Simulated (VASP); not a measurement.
**CmPd3: equation of state with PBE**

The system is CmPd3.

```
Cm Pd
1.0
     4.14700    0.00000    0.00000
     0.00000    4.14700    0.00000
     0.00000    0.00000    4.14700
Cm Pd
1 3
Direct
  0.00000 0.00000 0.00000
  0.50000 0.50000 0.00000
  0.50000 0.00000 0.50000
  0.00000 0.50000 0.50000
```

```
Program             : VASP 6.6.1
Task                : equation of state
Functional          : PBE
Potentials or basis : VASP PAW PBE potentials, release 64 (Cm, Pd)
Cutoff              : 520 eV
k mesh              : 7 × 7 × 7
Occupations         : fermi-dirac, width 0.05 eV
Spin                : collinear spin
Starting moments    : [7.0, 0.0, 0.0, 0.0] μB
```

```yaml
Equilibrium_volume: "18.41 Å³/atom (rough: see the caveat)"
Bulk_modulus: 1311 GPa (rough)
```

Energy against volume, from the lowest point:
```tsv
volume (Å³/atom)	energy (meV/atom)
17.116	107.15
17.473	101.51
17.830	102.15
18.186	108.32
18.543	0.00
18.899	134.64
```

All runs of the series together: 19 min on 1 thread of Intel(R) Xeon(R) Platinum 8488C (Sapphire Rapids) (shared host).

Caveat: the fit is doubtful: noisy points or a state that changes with volume; the magnetic or orbital state may not be the lowest.
